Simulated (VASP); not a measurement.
Input of a VASP 6.6.1 run:

Contents of POSCAR:

```
TlCl
1.0
    3.7557331408      0.0000000000      0.0000000000
    0.0000000000      3.7557331408      0.0000000000
    0.0000000000      0.0000000000      3.7557331408
Tl Cl
1 1
Direct
    0.0000000000      0.0000000000      0.0000000000
    0.5000000000      0.5000000000      0.5000000000
```

File INCAR.step1:

```
SYSTEM = TlCl
  PREC = Accurate
  ENCUT = 550
  ISMEAR = -1
  SIGMA = 0.05
  LREAL = .False.
  LASPH = .True.
  NELM = 120
  NBANDS = 17
  GGA = PE
  ALGO = Normal
  EDIFF = 1E-5
  LWAVE = .True.
  LCHARG = .False.
  GGA_COMPAT = .False.
```

INCAR.step2

```
SYSTEM = TlCl
  PREC = Accurate
  ENCUT = 550
  EDIFF = 1E-6
  ISMEAR = -1
  SIGMA = 0.05
  LREAL = .False.
  LASPH = .True.
  NELM = 120
  ALGO = Normal
  ISIF = 2
  LWAVE = .False.
  LCHARG = .False.
  METAGGA = R2SCAN
  LMIXTAU = .True.
  NBANDS = 17
  ISTART = 1
  GGA_COMPAT = .False.
```

File KPOINTS:

```
Automatic mesh
0
Gamma
  7 7 7
  0 0 0
```

Potentials or basis: VASP PAW PBE potentials, release 64 (Tl_d, Cl).

Run with:

```console
$ cat potpaw_PBE.64/Tl_d/POTCAR potpaw_PBE.64/Cl/POTCAR > POTCAR
$ cp INCAR.step1 INCAR
$ mpirun -np 1 vasp_std > vasp.out
$ cp INCAR.step2 INCAR
$ mpirun -np 1 vasp_std > vasp.out
```

**Question.** Estimate the pressure.

**Answer.** 2.1 GPa.

**Question.** Estimate the band gap on the k mesh.

**Answer.** 2.85 eV.

Caveat: the PAW data sets were made with another functional, which shifts forces and pressure a little; spin-orbit coupling is left out, which moves the levels of the heavy elements; an odd mesh through Γ misses points on the zone boundary, where band edges can lie.

Run time: the r2SCAN single point behind this (2 atoms in its input) took 53 s of wall time on one MPI rank of Intel Xeon Platinum 8488C (Sapphire Rapids). The host was shared with other jobs.
